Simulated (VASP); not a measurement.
Here is a VASP 6.6.1 calculation.

File INCAR:

```
PREC     = Accurate       # precision mode
ENCUT    = 400            # plane-wave cutoff, eV
EDIFF    = 1E-6           # SCF threshold, eV
ISMEAR   = -1             # smearing method
SIGMA    = 0.0905         # smearing width, eV
LREAL    = Auto         
LASPH    = True           # aspherical terms in the spheres
NELM     = 120            # most SCF steps
ALGO     = Normal         # electronic algorithm
ISIF     = 2              # what is computed and relaxed
LWAVE    = False          # write WAVECAR
LCHARG   = False          # write CHGCAR
GGA      = PE             # functional
NBANDS   = 116            # bands
ISYM     = -1           
GGA_COMPAT= False
```

Contents of KPOINTS:

```
explicit points
1
Reciprocal
  0.25000000   0.25000000   0.25000000 1
```

Contents of POSCAR:

```
Fe5Co
1.0
    6.5850490000     -0.2081250000      0.1148480000
   -0.2081250000      6.4634040000     -0.0780520000
    0.1148480000     -0.0780520000      6.5184220000
Fe Co
20 4
Direct
    0.0089892127      0.1826223352      0.3373142527
    0.8607188265      0.7894455846      0.1756731876
    0.4989194682      0.3613462930      0.5271929154
    0.7047334670      0.9888999265      0.4806038007
    0.3639194667      0.4855429883      0.8432808091
    0.5082087360      0.8362569876     -0.0026160053
    0.2019759116      0.0088171322     -0.0096928880
    0.3393816909      0.3470930777      0.1660427939
    0.6910497446      0.1544253788      0.1836196749
    0.8582365964      0.0196377214      0.8773514521
    0.5091760928      0.6904510334      0.3125313501
    0.3387425921      1.0193741823      0.3122708662
    0.1858993832      0.6746395874      0.1571887792
    0.1648308255      0.4876676061      0.4958532819
    0.5322203943      0.1730852344      0.8218165686
    1.0001764766      0.6542553458      0.8549542620
    0.1755710862      0.1877331284      0.6413585923
    0.6774988760      0.6827657197      0.6681728859
    0.7928275766      0.4659704249      0.3381831158
    0.0368296658      0.3285560591      0.9977498609
    0.3760108720      0.8285454934      0.6616485610
    0.8561761047      0.3198839053      0.6482762953
    0.0270452638      0.8183246345      0.5235217634
    0.6773654122      0.5084625602      1.0296247246
```

Potentials or basis: VASP PAW PBE potentials, release 64 (Fe, Co).

The run is started by

```bash
$ cat potpaw_PBE.64/Fe/POTCAR potpaw_PBE.64/Co/POTCAR > POTCAR
$ mpirun -np 1 vasp_std > vasp.out
```

Problem. Predict the largest force.

Solution. 2.831 eV/Å.

Problem. Estimate the pressure.

Solution. -18.9 GPa.

Forces in eV/Å, atoms in the order of the input:
```
Fe   0.562 -1.132 -0.628
Fe  -0.324  1.692  0.187
Fe   0.290 -0.663 -1.136
Fe  -0.732  0.699  1.447
Fe  -1.144  0.869 -0.505
Fe   0.428  0.139 -0.162
Fe  -0.091 -0.124 -0.277
Fe   0.951 -0.254  0.548
Fe  -0.691 -0.246 -1.526
Fe  -0.269 -0.918 -1.018
Fe   0.047 -0.552  1.176
Fe   0.490 -0.366  1.288
Fe   0.152 -0.247  0.418
Fe   0.560  1.447 -0.417
Fe  -0.300 -0.545  0.720
Fe   0.272  0.585 -0.812
Fe   0.704 -2.099  1.764
Fe   0.916 -1.127 -0.021
Fe   1.632  1.071  0.762
Fe  -1.104  0.506  0.065
Co  -1.148  0.711 -0.261
Co  -0.423  0.536  0.955
Co  -0.449  0.753 -0.585
Co  -0.330 -0.736 -1.982
```

Caveat: the atoms stand as in a frame of molecular dynamics; the run has no spin polarisation. Spin polarisation is off, so any magnetic state and its effect on volume and gap are missing.

Time and hardware: the PBE single point behind this (24 atoms in its input) took 3 min on one MPI rank of Intel Xeon 6975P-C (Granite Rapids). The host was shared, so the time is rough.
